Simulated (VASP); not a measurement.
# B13N12 (a cell with a defect) in VASP: further runs, part 2 of 2

VASP 6.6.1. Earlier steps stand in the parts before.

### Step 3. Single point, r2SCAN

POSCAR reads:

```
B13N12
1.0
    0.0000000000      3.6057950000      3.6057950000
    3.6057950000      0.0000000000      3.6057950000
    5.4086930000      5.4086930000      0.0000000000
B N
13 12
Direct
    0.9977730000      0.9960500000      0.0018660000
    0.0002730000      0.9985330000      0.6663970000
    0.4677420000      0.4661340000      0.2506830000
    0.0102300000      0.0085530000      0.3237640000
    0.4984190000      0.4967360000      0.9863730000
    0.5049590000      0.5032410000      0.6809330000
    0.0073410000      0.4946480000      0.9945720000
    0.4901380000      0.9990310000      0.3282200000
    0.9977680000      0.4863760000      0.6822500000
    0.4963780000      0.0056520000      0.9945520000
    0.0007010000      0.4884240000      0.3282450000
    0.4881310000      0.9960830000      0.6821920000
    0.4640000000      0.4623690000      0.4667460000
    0.1258620000      0.1241620000      0.0812900000
    0.1240530000      0.1223110000      0.7523460000
    0.6428310000      0.6411650000      0.4243260000
    0.1254340000      0.1237180000      0.4154340000
    0.6407580000      0.6390840000      0.0596790000
    0.6350900000      0.6333900000      0.7458720000
    0.1268990000      0.6238130000      0.0813400000
    0.6255250000      0.1536880000      0.4077950000
    0.1354920000      0.6258800000      0.7474620000
    0.6255380000      0.1252180000      0.0813180000
    0.1553360000      0.6238620000      0.4078130000
    0.6276200000      0.1337880000      0.7474420000
```

INCAR.step1 reads:

```
SYSTEM = B13N12
ALGO = Normal
EDIFF = 1E-5
ENCUT = 580
GGA = PE
GGA_COMPAT = .False.
ISMEAR = -1
ISYM = 0
LASPH = .True.
LCHARG = .False.
LREAL = .False.
LWAVE = .True.
NBANDS = 68
NELECT = 96.0
NELM = 120
PREC = Accurate
SIGMA = 0.05
```

INCAR.step2 reads:

```
SYSTEM = B13N12
ALGO = Normal
EDIFF = 1E-6
ENCUT = 580
GGA_COMPAT = .False.
ISIF = 2
ISMEAR = -1
ISTART = 1
ISYM = 0
LASPH = .True.
LCHARG = .False.
LMIXTAU = .True.
LREAL = .False.
LWAVE = .False.
METAGGA = R2SCAN
NBANDS = 68
NELECT = 96.0
NELM = 120
PREC = Accurate
SIGMA = 0.05
```

KPOINTS reads:

```
Automatic mesh
0
Gamma
  1 1 1
  0.25 0.25 0.25
```

Potentials or basis: VASP PAW PBE potentials, release 64 (B, N).

Launch:

```
> cat potpaw_PBE.64/B/POTCAR potpaw_PBE.64/N/POTCAR > POTCAR
> cp INCAR.step1 INCAR
> mpirun -np 1 vasp_std > vasp.out
> cp INCAR.step2 INCAR
> mpirun -np 1 vasp_std > vasp.out
```

OUTCAR:

```text
SYSTEM = B13N12
   EDIFF = 1E-6
   ENCUT = 580
   ISIF = 2
   ISMEAR = -1
   ISTART = 1
   ISYM = 0
   LASPH = .True.
   LREAL = .False.
   METAGGA = R2SCAN
   NELECT = 96.0
   NELM = 120
   PREC = Accurate

 ion  position               nearest neighbor table
   1  0.998  0.996  0.002-  23 1.55  20 1.55  15 1.56  14 1.56
   2  0.000  0.999  0.666-  22 1.55  25 1.55  17 1.57  15 1.57
   3  0.468  0.466  0.251-  18 1.38  24 1.55  21 1.55  13 1.63   5 1.88  11 2.10   8 2.10
   4  0.010  0.009  0.324-  14 1.52  17 1.53  24 1.60  21 1.60
   5  0.498  0.497  0.986-  19 1.51  23 1.55  20 1.55  18 1.65   3 1.88
   6  0.505  0.503  0.681-  19 1.49  25 1.54  22 1.54  16 1.60  13 1.87
   7  0.007  0.495  0.995-  18 1.53  14 1.54  22 1.54  20 1.58
   8  0.490  0.999  0.328-  16 1.51  17 1.52  23 1.54  21 1.71   3 2.10
   9  0.998  0.486  0.682-  19 1.52  15 1.52  22 1.57  24 1.72  13 2.09
  10  0.496  0.006  0.995-  18 1.53  14 1.54  25 1.54  23 1.58
  11  0.001  0.488  0.328-  16 1.51  17 1.52  20 1.54  24 1.71   3 2.10
  12  0.488  0.996  0.682-  19 1.52  15 1.52  25 1.57  21 1.72  13 2.09
  13  0.464  0.462  0.467-  16 1.42  24 1.55  21 1.55   3 1.63   6 1.87   9 2.09  12 2.09
[... 188 lines left out ...]
  band No.  band energies     occupation
      1     -13.9248      2.00000
      2     -11.7401      2.00000
      3     -11.2308      2.00000
      4     -10.7014      2.00000
      5     -10.1944      2.00000
      6      -9.8608      2.00000
[... 52 lines left out ...]
     59      17.4748      0.00000
     60      17.5302      0.00000
 [bands above 60 left out]

------------------------ aborting loop because EDIFF is reached ----------------------------------------

  FORCE on cell =-STRESS in cart. coord.  units (eV):
  Direction    XX          YY          ZZ          XY          YZ          ZX
  --------------------------------------------------------------------------------------
  -------------------------------------------------------------------------------------
  Total      -13.0036101    -13.0046155    -22.7572071      1.0884807      2.5354191      2.5389582
  in kB     -148.1324240   -148.1438769   -259.2418741     12.3995781     28.8825780     28.9228933
  external PRESSURE =    -185.1727250 kB  Pullay stress =       0.0000000 kB

 VOLUME and BASIS-vectors are now :
 -----------------------------------------------------------------------------
  energy-cutoff  :      580.00
  volume of cell :      140.65
      direct lattice vectors                 reciprocal lattice vectors
     0.000000000  3.605795000  3.605795000    -0.138665676  0.138665676  0.138665676
     3.605795000  0.000000000  3.605795000     0.138665676 -0.138665676  0.138665676
     5.408693000  5.408693000  0.000000000     0.092443775  0.092443775 -0.092443775

 POSITION                                       TOTAL-FORCE (eV/Angst)
 -----------------------------------------------------------------------------------
      3.60164      3.60786      7.18932        -0.007621     -0.008630      0.014253
      7.20484      3.60532      3.60149         0.022595      0.020604     -0.007217
      3.03665      3.04245      3.36737         0.125176      0.127465      0.428555
      1.78198      1.78803      0.06773        -0.017987     -0.017935      0.148276
      7.12612      7.13219      3.58832        -0.070836     -0.069466      0.095215
      5.49754      5.50374      3.63536         0.093051      0.092950      0.068476
[... 17 lines left out ...]
      4.45525      2.76585      2.80963        -0.167547      0.172532      0.071051
      4.52510      6.30575      2.74548         0.002751     -0.038814     -0.046272
 -----------------------------------------------------------------------------------
    total drift:                                0.000216      0.000183      0.000579

  FREE ENERGIE OF THE ION-ELECTRON SYSTEM (eV)
  ---------------------------------------------------
  free  energy   TOTEN  =      -252.6719879254 eV

  energy  without entropy=     -252.6719879254  energy(sigma->0) =     -252.67198793
```

OSZICAR.step1:

```text
N       E                     dE             d eps       ncg     rms          rms(c)
DAV:   1     0.412557004587E+03    0.41256E+03   -0.54360E+04   136   0.153E+03
DAV:   2    -0.209893261028E+03   -0.62245E+03   -0.58606E+03   172   0.344E+02
DAV:   3    -0.241725736997E+03   -0.31832E+02   -0.31551E+02   176   0.799E+01
DAV:   4    -0.242119190229E+03   -0.39345E+00   -0.39224E+00   176   0.877E+00
DAV:   5    -0.242126458247E+03   -0.72680E-02   -0.72603E-02   168   0.108E+00    0.238E+01
DAV:   6    -0.232619277968E+03    0.95072E+01   -0.27078E+01   168   0.201E+01    0.114E+01
DAV:   7    -0.231800443093E+03    0.81883E+00   -0.31372E+00   176   0.768E+00    0.688E+00
DAV:   8    -0.231649114305E+03    0.15133E+00   -0.56969E-01   168   0.305E+00    0.103E+00
DAV:   9    -0.231639365237E+03    0.97491E-02   -0.67481E-02   176   0.129E+00    0.321E-01
DAV:  10    -0.231640332026E+03   -0.96679E-03   -0.14339E-02   160   0.482E-01    0.177E-01
DAV:  11    -0.231640339903E+03   -0.78773E-05   -0.11816E-03   184   0.185E-01    0.660E-02
DAV:  12    -0.231640444531E+03   -0.10463E-03   -0.23966E-04   160   0.718E-02    0.211E-02
DAV:  13    -0.231640452783E+03   -0.82526E-05   -0.13148E-05   136   0.174E-02
   1 F= -.23164045E+03 E0= -.23164045E+03  d E =-.157307E-10
```

It took 4.1 min on 1 thread of Intel Xeon 8481C, shared host; peak memory 0.3 GiB.

Results:

```
Free energy   : -252.6720 eV
Largest force : 0.464 eV/Å
```

Forces on the atoms (eV/Å):
```
B   -0.008 -0.009  0.014
B    0.023  0.021 -0.007
B    0.125  0.127  0.429
B   -0.018 -0.018  0.148
B   -0.071 -0.069  0.095
B    0.093  0.093  0.068
B    0.012 -0.001  0.008
B   -0.121 -0.012 -0.110
B    0.124  0.014 -0.126
B    0.001  0.010  0.007
B   -0.012 -0.122 -0.110
B    0.018  0.125 -0.128
B   -0.146 -0.144  0.358
N    0.037  0.038 -0.026
N    0.004  0.002  0.092
N   -0.123 -0.121 -0.232
N   -0.028 -0.030  0.046
N    0.089  0.091 -0.376
N   -0.015 -0.014 -0.106
N   -0.002  0.049 -0.047
N    0.173 -0.165  0.071
N   -0.038  0.003 -0.045
N    0.049 -0.003 -0.049
N   -0.168  0.173  0.071
N    0.003 -0.039 -0.046
```

Caveat: the k points lie up to 1.51 Å⁻¹ apart, too coarse for converged energies, forces and pressures; the cell carries a net charge on a neutralising background, which shifts energy and pressure; the cell is charged against a uniform background, so pressure and absolute levels hang on convention; the PAW data sets were made with another functional, which shifts forces and pressure a little.

### Step 4. Single point, r2SCAN

POSCAR reads:

```
B13N12
1.0
    0.0000000000      3.6057950000      3.6057950000
    3.6057950000      0.0000000000      3.6057950000
    5.4086930000      5.4086930000      0.0000000000
B N
13 12
Direct
    0.9965180000      0.9948280000      0.0002260000
    0.9993790000      0.9976820000      0.6710810000
    0.4655750000      0.4638770000      0.2606040000
    0.0087870000      0.0070930000      0.3274580000
    0.5005280000      0.4988390000      0.9875000000
    0.5076640000      0.5059780000      0.6726560000
    0.0007260000      0.4996930000      0.9950100000
    0.4948200000      0.0063180000      0.3273130000
    0.0036020000      0.4922310000      0.6751780000
    0.5013650000      0.9990510000      0.9950100000
    0.0080260000      0.4931160000      0.3273150000
    0.4939300000      0.0019040000      0.6751770000
    0.4734870000      0.4717900000      0.4466450000
    0.1251740000      0.1234950000      0.0845660000
    0.1268160000      0.1251000000      0.7528700000
    0.6455280000      0.6438240000      0.4260760000
    0.1254290000      0.1237250000      0.4159440000
    0.6336970000      0.6320130000      0.0519790000
    0.6336030000      0.6318930000      0.7453100000
    0.1203330000      0.6260970000      0.0798450000
    0.6220680000      0.1359050000      0.4196310000
    0.1317230000      0.6284190000      0.7510210000
    0.6277940000      0.1186300000      0.0798460000
    0.1376110000      0.6203670000      0.4196320000
    0.6301100000      0.1300380000      0.7510170000
```

INCAR.step1 reads:

```
SYSTEM = B13N12
ALGO = Normal ; EDIFF = 1E-5
ENCUT = 580 ; GGA = PE
GGA_COMPAT = .FALSE. ; ISMEAR = -1
ISYM = 0 ; LASPH = .TRUE.
LCHARG = .FALSE. ; LREAL = .FALSE.
LWAVE = .TRUE. ; NBANDS = 68
NELECT = 98.0 ; NELM = 120
PREC = Accurate ; SIGMA = 0.05
```

INCAR.step2 reads:

```
SYSTEM = B13N12
ALGO = Normal ; EDIFF = 1E-6
ENCUT = 580 ; GGA_COMPAT = .FALSE.
ISIF = 2 ; ISMEAR = -1
ISTART = 1 ; ISYM = 0
LASPH = .TRUE. ; LCHARG = .FALSE.
LMIXTAU = .TRUE. ; LREAL = .FALSE.
LWAVE = .FALSE. ; METAGGA = R2SCAN
NBANDS = 68 ; NELECT = 98.0
NELM = 120 ; PREC = Accurate
SIGMA = 0.05
```

KPOINTS is that of step 3.

Launch:

```
> cat potpaw_PBE.64/B/POTCAR potpaw_PBE.64/N/POTCAR > POTCAR
> cp INCAR.step1 INCAR
> mpirun -np 1 vasp_std > vasp.out
> cp INCAR.step2 INCAR
> mpirun -np 1 vasp_std > vasp.out
```

Run time: 2.3 min. Hardware: 1 thread of Intel Xeon 8481C, shared host; peak memory 0.3 GiB.

It converged, with:

```yaml
Free_energy: -231.8835 eV
Largest_force: 0.595 eV/Å
```

Forces in eV/Å, atoms in the order of the input:
```
B    0.003  0.004 -0.017
B   -0.013 -0.013 -0.022
B    0.352  0.353  0.283
B    0.007  0.008  0.049
B    0.064  0.065  0.106
B    0.009  0.010  0.065
B    0.010 -0.036  0.041
B   -0.021 -0.020 -0.004
B    0.029 -0.008 -0.025
B   -0.038  0.011  0.041
B   -0.020 -0.021 -0.004
B   -0.009  0.030 -0.025
B   -0.376 -0.375  0.267
N    0.006  0.007 -0.064
N    0.018  0.015  0.011
N   -0.041 -0.041 -0.159
N   -0.032 -0.032 -0.018
N   -0.002 -0.003 -0.121
N   -0.011 -0.013 -0.094
N    0.005 -0.034 -0.053
N    0.002  0.018 -0.038
N    0.060  0.012 -0.065
N   -0.033  0.004 -0.052
N    0.018  0.002 -0.038
N    0.012  0.060 -0.065
```

Levels at points of the mesh, in eV from the Fermi level:
```tsv
k point	band 45	band 46	band 47	band 48	band 49	band 50	band 51	band 52	band 53	band 54
(0.25, 0.25, 0.25)	-5.46	-5.25	-4.41	-4.12	-1.19	1.18	2.48	3.84	4.25	4.46
```

Caveat: the k points lie up to 1.51 Å⁻¹ apart, too coarse for converged energies, forces and pressures; the cell carries a net charge on a neutralising background, which shifts energy and pressure; the cell is charged against a uniform background, so pressure and absolute levels hang on convention; the PAW data sets were made with another functional, which shifts forces and pressure a little.
